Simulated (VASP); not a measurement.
# Sn8O16F (a cell with a defect) in VASP: a series of runs

Aim: see how the results for Sn8O16F (a cell with a defect) move with the level of theory and the settings. Levels: r2SCAN, HSE06. Tasks: single point.

All numbers are computed with VASP 6.6.1; they aren't measurements. Logs are shortened: lines on timing, memory, paths and dates and some standing lists are left out, and cuts for length are marked.

## 1. The cell of the first run

The cell holds a defect, 25 atoms: a = 6.827 Å, b = 6.827 Å, c = 6.476 Å, α = 90.00°, β = 90.00°, γ = 90.00°.

## 2. Single point, r2SCAN, collinear spin

Input file POSCAR:

```
Sn8O16F
1.0
    4.8274600300      4.8274600300      0.0000000000
   -4.8274600300      4.8274600300      0.0000000000
    0.0000000000      0.0000000000      6.4759066800
Sn O F
8 16 1
Direct
    0.0099353800      0.5039580400      0.2443729600
    0.4894065300     -0.0042045400      0.2447331600
   -0.0070208000     -0.0020962700     -0.0075240000
    0.5061658800      0.5014766800     -0.0075162300
    0.0028451500      0.5041640400      0.7444846300
    0.4963768700     -0.0043723700      0.7446344300
   -0.0069067900     -0.0016987600      0.4966394900
    0.5062852800      0.5018422400      0.4966238000
    0.0004976000      0.8109815500      0.2447994300
    0.5544538500      0.3058513800      0.2447384800
   -0.0557155600      0.1938741000      0.2443648200
    0.4990177700      0.6888173000      0.2443226000
    0.3010989700     -0.0192957300     -0.0111966800
    0.8134170000      0.5084815200     -0.0051874500
    0.1981218200      0.5196584700     -0.0115753600
    0.6860560900     -0.0062560300     -0.0050688600
   -0.0124272900      0.8095281300      0.7444280700
    0.4999330700      0.3039576600      0.7447472300
   -0.0005537000      0.1958126500      0.7444064800
    0.5116151800      0.6902445400      0.7446877400
    0.3011560300     -0.0196962400      0.5006487000
    0.8132264200      0.5060030000      0.4941588800
    0.1981988400      0.5191346700      0.5003469500
    0.6858656200     -0.0086892400      0.4943410200
    0.2492007200      0.2499329100      0.2444598400
```

Input file INCAR.step1:

```
PREC = Accurate ; ENCUT = 580
ISMEAR = -1 ; SIGMA = 0.01
LREAL = Auto ; LASPH = True
NELM = 200 ; ISPIN = 2
MAGMOM = 0 0 0 0 0 0 0 0 0 0.37 0.37 0 -0.01 0 0 0.01 0 0 0 0 0 0.01 -0.01 0 0.38 ; NUPDOWN = 1.0
NBANDS = 130 ; GGA = PE
ALGO = Normal ; EDIFF = 1E-5
LWAVE = True ; LCHARG = False
GGA_COMPAT = False ; ISYM = -1
```

Input file INCAR.step2:

```
PREC = Accurate ; ENCUT = 580
EDIFF = 1E-6 ; ISMEAR = -1
SIGMA = 0.01 ; LREAL = Auto
LASPH = True ; NELM = 200
ALGO = Normal ; ISIF = 2
LWAVE = False ; LCHARG = False
ISPIN = 2 ; MAGMOM = 0 0 0 0 0 0 0 0 0 0.37 0.37 0 -0.01 0 0 0.01 0 0 0 0 0 0.01 -0.01 0 0.38
LORBIT = 11 ; NUPDOWN = 1.0
METAGGA = R2SCAN ; LMIXTAU = True
NBANDS = 130 ; ISTART = 1
GGA_COMPAT = False ; ISYM = -1
```

Input file KPOINTS:

```
explicit points
1
Reciprocal
  0.25000000   0.25000000   0.25000000 1
```

Potentials or basis: VASP PAW PBE potentials, release 64 (Sn_d, O, F).

Command:

```
> cat potpaw_PBE.64/Sn_d/POTCAR potpaw_PBE.64/O/POTCAR potpaw_PBE.64/F/POTCAR > POTCAR
> cp INCAR.step1 INCAR
> mpirun -np 1 vasp_std > vasp.out
> cp INCAR.step2 INCAR
> mpirun -np 1 vasp_std > vasp.out
```

OUTCAR:

```text
PREC = Accurate
   ENCUT = 580
   EDIFF = 1E-6
   ISMEAR = -1
   LREAL = Auto
   LASPH = True
   NELM = 200
   ISIF = 2
   ISPIN = 2
   LORBIT = 11
   NUPDOWN = 1.0
   METAGGA = R2SCAN
   ISTART = 1
   ISYM = -1

 ion  position               nearest neighbor table
   1  0.010  0.504  0.244-   9 2.10  15 2.10  23 2.10  14 2.10  22 2.10  11 2.16  25 2.38   5 3.24
                             5 3.24   3 3.75   7 3.75
   2  0.489  0.996  0.245-  12 2.10  21 2.10  13 2.10  24 2.10  16 2.10  10 2.16  25 2.39   6 3.24
                             6 3.24   8 3.75   4 3.75
   3  0.993  0.998  0.992-  17 2.06   9 2.07  16 2.10  19 2.10  13 2.11  11 2.14   7 3.21   7 3.26
                             5 3.73   1 3.75   6 3.75
   4  0.506  0.501  0.992-  20 2.06  12 2.07  18 2.10  14 2.10  15 2.11  10 2.14   8 3.21   8 3.26
                             6 3.74   2 3.75   5 3.75
   5  0.003  0.504  0.744-  15 2.07  23 2.07  14 2.07  22 2.07  17 2.09  19 2.11   1 3.24   1 3.24
                             3 3.73   7 3.74   8 3.75   4 3.75
   6  0.496  0.996  0.745-  21 2.07  13 2.07  24 2.07  16 2.07  20 2.09  18 2.11   2 3.24   2 3.24
                             8 3.73   4 3.74   3 3.75   7 3.75
   7  0.993  0.998  0.497-  17 2.06   9 2.07  19 2.10  24 2.10  21 2.11  11 2.14   3 3.21   3 3.26
                             5 3.74   1 3.75   6 3.75
   8  0.506  0.502  0.497-  20 2.06  12 2.07  22 2.10  18 2.10  23 2.11  10 2.14   4 3.21   4 3.26
                             6 3.73   2 3.75   5 3.75
   9  0.000  0.811  0.245-   7 2.07   3 2.07   1 2.10
  10  0.554  0.306  0.245-   8 2.14   4 2.14   2 2.16
  11  0.944  0.194  0.244-   3 2.14   7 2.14   1 2.16
  12  0.499  0.689  0.244-   4 2.07   8 2.07   2 2.10
  13  0.301  0.981  0.989-   6 2.07   2 2.10   3 2.11
  14  0.813  0.508  0.995-   5 2.07   4 2.10   1 2.10
[... 8 lines left out ...]
  23  0.198  0.519  0.500-   5 2.07   1 2.10   8 2.11
  24  0.686  0.991  0.494-   6 2.07   7 2.10   2 2.10
  25  0.249  0.250  0.244-   1 2.38   2 2.39

IMPORTANT INFORMATION: All symmetrisations will be switched off!
NOSYMM: (Re-)initialisation of all symmetry stuff for point group C_1.

----------------------------------------------------------------------------------------

                                     Primitive cell

  volume of cell :     301.8339

  direct lattice vectors                    reciprocal lattice vectors
     4.827460030  4.827460030  0.000000000     0.103574136  0.103574136  0.000000000
    -4.827460030  4.827460030  0.000000000    -0.103574136  0.103574136  0.000000000
     0.000000000  0.000000000  6.475906680     0.000000000  0.000000000  0.154418532

  length of vectors
     6.827059446  6.827059446  6.475906680     0.146475947  0.146475947  0.154418532

  position of ions in fractional coordinates (direct lattice)
     0.009935380  0.503958040  0.244372960
     0.489406530  0.995795460  0.244733160
     0.992979200  0.997903730  0.992476000
     0.506165880  0.501476680  0.992483770
     0.002845150  0.504164040  0.744484630
     0.496376870  0.995627630  0.744634430
[... 17 lines left out ...]
     0.685865620  0.991310760  0.494341020
     0.249200720  0.249932910  0.244459840

  ion indices of the primitive-cell ions
   primitive index   ion index
                 1           1
                 2           2
                 3           3
                 4           4
                 5           5
                 6           6
[... 17 lines left out ...]
                24          24
                25          25

----------------------------------------------------------------------------------------

 KPOINTS: explicit points

Read explicit list of k-points.

 Found      1 k-points:

 Following reciprocal coordinates:
            Coordinates               Weight
  0.250000  0.250000  0.250000      1.000000
   k-points           NKPTS =      1   k-points in BZ     NKDIM =      1   number of bands    NBANDS=    130
   number of dos      NEDOS =    301   number of ions     NIONS =     25
   total plane-waves  NPLWV = 157464
   dimension x,y,z NGX =    54 NGY =   54 NGZ =   54
   dimension x,y,z NGXF=   108 NGYF=  108 NGZF=  108
   ions per type =               8  16   1
   NGX,Y,Z   is equivalent  to a cutoff of  13.15, 13.15, 13.86 a.u.
   NGXF,Y,Z  is equivalent  to a cutoff of  26.30, 26.30, 27.73 a.u.
 SYSTEM =  unknown system
   PREC   = accura    normal or accurate (medium, high low for compatibility)
   ISTART =      1    job   : 0-new  1-cont  2-samecut
   ICHARG =      0    charge: 1-file 2-atom 10-const
   ISPIN  =      2    spin polarized calculation?
   LNONCOLLINEAR =      F non collinear calculations
   LSORBIT =      F    spin-orbit coupling
   LASPH  =      T    aspherical Exc in radial PAW
   ENCUT  =  580.0 eV  42.63 Ry    6.53 a.u.  13.41 13.41 12.72*2*pi/ulx,y,z
   NELM   =    200;   NELMIN=  2; NELMDL=  0     # of ELM steps
   EDIFF  = 0.1E-05   stopping-criterion for ELM
   LREAL  =      T    real-space projection
   EDIFFG = 0.1E-04   stopping-criterion for IOM
   NSW    =      0    number of steps for IOM
   IBRION =     -1    ionic relax: 0-MD 1-quasi-New 2-CG
   NFREE  =      0    steps in history (QN), initial steepest desc. (CG)
   ISIF   =      2    stress and relaxation
   ISYM   =     -1    0-nonsym 1-usesym 2-fastsym
   POTIM  = 0.5000    time-step for ionic-motion
   TEBEG  =    0.0;   TEEND  =   0.0 temperature during run
   PSTRESS=    0.0 pullay stress
   NELECT =     215.0000    total number of electrons
   NUPDOWN=       1.0000    fix difference up-down
   EMIN   =  10.00;   EMAX   =-10.00  energy-range for DOS
   EFERMI =   0.00;   METHOD = LEGACY
   ISMEAR =    -1;   SIGMA  =   0.01  broadening in eV -4-tet -1-fermi 0-gaus
   EFERMI_NEDOS =   21; number of points for ismear=-14 and -15
   IALGO  =     38    algorithm
   IMIX   =      4    mixing-type and parameters
     AMIX     =   0.40;   BMIX     =  1.00
     AMIX_MAG =   1.60;   BMIX_MAG =  1.00
  volume/ion in A,a.u.               =      12.07        81.48
  Fermi-wavevector in a.u.,A,eV,Ry     =   1.462059  2.762892 29.084052  2.137618
  Thomas-Fermi vector in A             =   2.578317
   LORBIT       =     11    0 simple, 1 ext, 2 COOP (PROOUT), +10 PAW based schemes
   METAGGA = R2SCAN    functional components
   LHFCALC =     F    Hartree Fock is set to
   AEXX    =    0.0000 exact exchange contribution
   IVDW    =     0    specifies the selected vdW correction
   LEPSILON=     F    determine dielectric tensor
   LRPA    =     F    only Hartree local field effects (RPA)
 spin polarized calculation
  energy-cutoff  :      580.00
  volume of cell :      301.83
 maximum number of plane-waves:      9557
 NGX is ok and might be reduce to    54

 number of electron     215.0000000 magnetization       1.0000003

 Free energy of the ion-electron system (eV)
  ---------------------------------------------------
  ext. energy  EPLUGINS =         0.00000000
  ---------------------------------------------------
  free energy    TOTEN  =      -340.36584407 eV

  energy without entropy =     -340.36584407  energy(sigma->0) =     -340.36584407

 E-fermi :   5.4209     XC(G=0): -11.9292

 val. band max:        5.0761318374   @ k =   0.2500   0.2500   0.2500
 cond. band min:       6.4882513772   @ k =   0.2500   0.2500   0.2500
 fundamental gap:      1.4121195398
 Fermi energy:         5.3010840007

 spin component 1

 k-point     1 :       0.2500    0.2500    0.2500
  band No.  band energies     occupation
      1     -18.4019      1.00000
      2     -16.2506      1.00000
      3     -16.2326      1.00000
      4     -16.2188      1.00000
      5     -16.1470      1.00000
      6     -16.1383      1.00000
[... 111 lines left out ...]
    118      13.4238      0.00000
    119      13.5243      0.00000
 Fermi energy:         5.4208838139

 spin component 2

 k-point     1 :       0.2500    0.2500    0.2500
  band No.  band energies     occupation
      1     -17.6138      1.00000
      2     -16.2308      1.00000
      3     -16.2142      1.00000
      4     -16.1876      1.00000
      5     -16.1468      1.00000
      6     -16.1364      1.00000
[... 111 lines left out ...]
    118      13.4516      0.00000
    119      13.5392      0.00000
 [bands above 119 left out]

------------------------ aborting loop because EDIFF is reached ----------------------------------------

  FORCE on cell =-STRESS in cart. coord.  units (eV):
  Direction    XX          YY          ZZ          XY          YZ          ZX
  --------------------------------------------------------------------------------------
  -------------------------------------------------------------------------------------
  Total       -8.6504557     -6.9635542     -8.5355301     -3.0080692     -1.0234621     -0.0386482
  in kB      -45.9178576    -36.9635430    -45.3078163    -15.9672622     -5.4326834     -0.2051502
  external PRESSURE =     -42.7297389 kB  Pullay stress =       0.0000000 kB

 VOLUME and BASIS-vectors are now :
 -----------------------------------------------------------------------------
  energy-cutoff  :      580.00
  volume of cell :      301.83
      direct lattice vectors                 reciprocal lattice vectors
     4.827460030  4.827460030  0.000000000     0.103574136  0.103574136  0.000000000
    -4.827460030  4.827460030  0.000000000    -0.103574136  0.103574136  0.000000000
     0.000000000  0.000000000  6.475906680     0.000000000  0.000000000  0.154418532

 POSITION                                       TOTAL-FORCE (eV/Angst)
 -----------------------------------------------------------------------------------
     -2.38487      2.48080      1.58254        -0.091150     -0.022463      0.004870
     -2.44457      7.16975      1.58487         0.088440      0.024450     -0.005594
     -0.02377      9.61091      6.42718         0.003346     -0.091661     -0.007299
      0.02264      4.86435      6.42723        -0.005314      0.101569     -0.001964
     -2.42010      2.44757      4.82121        -0.113375      0.028356     -0.000516
     -2.41011      7.20259      4.82218         0.115633     -0.027019      0.009192
[... 17 lines left out ...]
     -1.47452      8.09650      3.20131        -0.032403      0.026463      0.019190
     -0.00353      2.40955      1.58310        -0.002097     -0.005907      0.001291
 -----------------------------------------------------------------------------------
    total drift:                                0.003034      0.009219     -0.011587

  FREE ENERGIE OF THE ION-ELECTRON SYSTEM (eV)
  ---------------------------------------------------
  free  energy   TOTEN  =      -340.3658440669 eV

  energy  without entropy=     -340.3658440669  energy(sigma->0) =     -340.36584407

 total charge

# of ion       s       p       d       tot
------------------------------------------
    1        0.827   1.011  10.318  12.156
    2        0.827   1.011  10.318  12.156
    3        0.836   1.044  10.331  12.211
    4        0.836   1.045  10.331  12.211
    5        0.833   1.072  10.353  12.258
    6        0.833   1.072  10.353  12.258
[... 17 lines left out ...]
   24        1.560   3.514   0.000   5.074
   25        1.762   4.302   0.000   6.064
--------------------------------------------------
tot         33.437  68.656  82.665 184.759

 magnetization (x)

# of ion       s       p       d       tot
------------------------------------------
    1       -0.002  -0.005  -0.001  -0.008
    2       -0.002  -0.004  -0.001  -0.008
    3       -0.002  -0.004  -0.001  -0.007
    4       -0.002  -0.004  -0.001  -0.006
    5       -0.000  -0.000   0.000  -0.000
    6       -0.000  -0.000   0.000  -0.000
[... 17 lines left out ...]
   24       -0.000   0.004   0.000   0.004
   25        0.002   0.334   0.000   0.336
--------------------------------------------------
tot         -0.001   0.925  -0.006   0.917
```

Wall time 12 min (1 thread of Intel Xeon Platinum 8488C (Sapphire Rapids), shared host); peak memory 0.61 GiB.

What came out:

```
Free energy                                           : -340.3658 eV
Pressure                                              : -4.3 GPa
Largest force                                         : 0.242 eV/Å
Net moment                                            : 1.00 μB per cell
Site moments                                          : Sn -0.01, -0.00 (each value once); O -0.00, +0.31, +0.32, -0.01, +0.00, +0.01 (each value once); F +0.34 μB
Valence electrons inside the program's atomic spheres : Sn 12.16, 12.21, 12.26 (each value once); O 5.08, 4.99, 5.07, 5.09, 5.06 (each value once); F 6.06
```

Forces in eV/Å, atoms in the order of the input:
```
Sn  -0.091 -0.022  0.005
Sn   0.088  0.024 -0.006
Sn   0.003 -0.092 -0.007
Sn  -0.005  0.102 -0.002
Sn  -0.113  0.028 -0.001
Sn   0.116 -0.027  0.009
Sn   0.015 -0.101  0.001
Sn  -0.005  0.095  0.001
O   -0.022  0.026  0.000
O   -0.167 -0.169  0.000
O    0.171  0.172 -0.002
O    0.017 -0.030  0.003
O   -0.071  0.062  0.031
O    0.033 -0.027 -0.016
O    0.080 -0.068  0.030
O   -0.018  0.001 -0.028
O    0.008  0.044  0.000
O   -0.004 -0.009 -0.004
O    0.001  0.009  0.000
O   -0.007 -0.041 -0.003
O   -0.078  0.068 -0.032
O    0.019  0.000  0.030
O    0.066 -0.066 -0.030
O   -0.032  0.026  0.019
F   -0.002 -0.006  0.001
```

Stress tensor (GPa, compression positive):
```
-4.59 -1.60 -0.02
-1.60 -3.70 -0.54
-0.02 -0.54 -4.53
```

Caveat: the PAW data sets were made with another functional, which shifts forces and pressure a little; spin-orbit coupling is left out, which moves the levels of the heavy elements; the total moment is fixed, so each spin has its own Fermi level and the state may be an excited one.

## 3. Single point, r2SCAN, collinear spin

Input file POSCAR:

```
Sn8O16F
1.0
    4.8274600300      4.8274600300      0.0000000000
   -4.8274600300      4.8274600300      0.0000000000
    0.0000000000      0.0000000000      6.4759066800
Sn O F
8 16 1
Direct
   -0.0025030800      0.5066669600      0.2476527400
    0.5018273500     -0.0066290000      0.2482956500
   -0.0040425900      0.0090893300     -0.0039739500
    0.5033176100      0.4906697000     -0.0042638000
   -0.0026244300      0.5064028700      0.7435084400
    0.5019808600     -0.0068819800      0.7441412800
   -0.0041506800      0.0039652700      0.4959615300
    0.5034961800      0.4957944500      0.4957747400
   -0.0040023900      0.8136495600      0.2467489700
    0.5218577000      0.3012143900      0.2510375500
   -0.0216682600      0.1986084200      0.2509124700
    0.5038381200      0.6863900200      0.2464642700
    0.3064863300     -0.0539612700     -0.0031785500
    0.8099727900      0.5035707700     -0.0042285700
    0.1927959000      0.5538526800     -0.0050134600
    0.6893423700     -0.0037829600     -0.0039279000
   -0.0044473900      0.8134452400      0.7452978700
    0.5211237300      0.3011419800      0.7408146700
   -0.0224809800      0.1985885300      0.7407615800
    0.5032503800      0.6861089500      0.7450300000
    0.3041592400      0.0040685800      0.4963550100
    0.8088224400      0.5144962200      0.4956778100
    0.1951977100      0.4957004600      0.4954332500
    0.6905229700     -0.0147138900      0.4961533900
    0.2497786100      0.2499193300     -0.0042012600
```

Input file INCAR.step1:

```
SYSTEM = Sn8O16F
PREC = Accurate ; ENCUT = 580
ISMEAR = -1 ; SIGMA = 0.01
LREAL = Auto ; LASPH = .True.
NELM = 200 ; ISPIN = 2
MAGMOM = 0 0 0 0 0 0 0 0 0 0 -0.01 0 0.37 0 0.37 0 0 -0.01 0 0 0 0 0 0 0.39 ; NUPDOWN = 1.0
NBANDS = 130 ; GGA = PE
ALGO = Normal ; EDIFF = 1E-5
LWAVE = .True. ; LCHARG = .False.
GGA_COMPAT = .False. ; ISYM = -1
```

Input file INCAR.step2:

```
SYSTEM = Sn8O16F
PREC = Accurate ; ENCUT = 580
EDIFF = 1E-6 ; ISMEAR = -1
SIGMA = 0.01 ; LREAL = Auto
LASPH = .True. ; NELM = 200
ALGO = Normal ; ISIF = 2
LWAVE = .False. ; LCHARG = .False.
ISPIN = 2 ; MAGMOM = 0 0 0 0 0 0 0 0 0 0 -0.01 0 0.37 0 0.37 0 0 -0.01 0 0 0 0 0 0 0.39
LORBIT = 11 ; NUPDOWN = 1.0
METAGGA = R2SCAN ; LMIXTAU = .True.
NBANDS = 130 ; ISTART = 1
GGA_COMPAT = .False. ; ISYM = -1
```

KPOINTS is that of step 2.

Potentials or basis: VASP PAW PBE potentials, release 64 (Sn_d, O, F).

Command:

```
> cat potpaw_PBE.64/Sn_d/POTCAR potpaw_PBE.64/O/POTCAR potpaw_PBE.64/F/POTCAR > POTCAR
> cp INCAR.step1 INCAR
> mpirun -np 1 vasp_std > vasp.out
> cp INCAR.step2 INCAR
> mpirun -np 1 vasp_std > vasp.out
```

Run time: 12 min. Hardware: 1 thread of Intel Xeon Platinum 8488C (Sapphire Rapids), shared host; peak memory 0.6 GiB.

Results (log left out):

| Quantity | Value |
| --- | --- |
| Free energy | -340.3588 eV |
| Pressure | -4.3 GPa |
| Largest force | 0.234 eV/Å |
| Net moment | 1.00 μB per cell |
| Site moments | Sn -0.01, +0.00 (each value once); O +0.00, -0.00, -0.01, +0.31 (each value once); F +0.34 μB |
| Valence electrons inside the program's atomic spheres | Sn 12.21, 12.15, 12.26 (each value once); O 5.08, 5.07, 5.00, 5.06, 5.09 (each value once); F 6.06 |

Forces in eV/Å, atoms in the order of the input:
```
Sn  -0.083 -0.014  0.019
Sn   0.089  0.009  0.019
Sn   0.016 -0.085 -0.002
Sn  -0.016  0.085  0.002
Sn  -0.086 -0.002 -0.011
Sn   0.079  0.008 -0.017
Sn  -0.033 -0.094  0.000
Sn   0.031  0.096  0.000
O   -0.001  0.023  0.007
O   -0.079 -0.073 -0.028
O    0.072  0.068 -0.029
O    0.006 -0.031  0.007
O   -0.173  0.153 -0.005
O    0.036  0.006  0.002
O    0.177 -0.153  0.004
O   -0.036 -0.007 -0.002
O   -0.005  0.024 -0.008
O   -0.076 -0.064  0.027
O    0.083  0.068  0.025
O    0.001 -0.017 -0.008
O    0.011 -0.006  0.004
O    0.055 -0.022 -0.001
O   -0.011  0.007  0.001
O   -0.054  0.024 -0.008
F   -0.002 -0.001  0.002
```

Stress tensor (GPa, compression positive):
```
-3.70  1.60  0.01
 1.60 -4.55 -0.56
 0.01 -0.56 -4.61
```

Caveat: the PAW data sets were made with another functional, which shifts forces and pressure a little; spin-orbit coupling is left out, which moves the levels of the heavy elements; the total moment is fixed, so each spin has its own Fermi level and the state may be an excited one.

(Continued in part 2 of 2.)
